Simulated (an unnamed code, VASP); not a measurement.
## One calculation of MoS2, two programs

INCAR

```
  PREC = Accurate
  ENCUT = 520
  EDIFF = 1E-6
  ISMEAR = 1
  SIGMA = 0.1
  LREAL = False
  LASPH = True
  NELM = 60
  ALGO = Normal
  ISIF = 2
  LWAVE = False
  LCHARG = False
  GGA = PE
  NBANDS = 20
```

File KPOINTS:

```
Automatic mesh
0
Gamma
  11 11 11
```

File POSCAR:

```
MoS2
1.0
    1.6210571974      0.9359173729      6.3098112432
   -1.6210571974      0.9359173729      6.3098112432
    0.0000000000     -1.8718357719      6.3098112432
Mo S
1 2
Direct
    0.0000000000      0.0000000000      0.0000000000
    0.2500000000      0.2500000000      0.2500000000
    0.4170000000      0.4170000000      0.4170000000
```

Input for the unnamed code:

```yaml
crystal:
  lattice:
    - [1.6210571974495087, 0.9359173729474739, 6.309811243237012]
    - [-1.6210571974495087, 0.9359173729474739, 6.309811243237012]
    - [0.0, -1.8718357718805156, 6.309811243237012]
  atoms:
    - { symbol: Mo, position: [0.0, 0.0, 0.0] }
    - { symbol: S, position: [0.25, 0.25, 0.25] }
    - { symbol: S, position: [0.417, 0.417, 0.417] }
basis:
  ecutwfc: 500.0
kpoints:
  mp_grid:
    grid: [11, 11, 11]
hamiltonian:
  xc: pbe
scf:
  occupations:
    method: cold
    width: 0.1
output:
  stress: true
```

Alike in both runs: task single point; functional PBE; k mesh 11 × 11 × 11; no spin polarisation.

|  | VASP | unnamed code |
| --- | --- | --- |
| version | VASP 6.6.1 | unnamed code |
| potentials or method | VASP PAW PBE potentials, release 64 (Mo_sv, S), cutoff 520 eV | plane waves, PAW |
| occupations | methfessel-paxton of order 1, width 0.1 eV | cold, width 0.1 eV |
| valence electrons in the cell | 26 | 26 |

```tsv
	VASP	unnamed code	unnamed code less VASP
pressure (GPa)	-5.5	-5.4	+0.09
traceless stress, the component that is largest in VASP (GPa)	0.73	0.76	+0.026
```
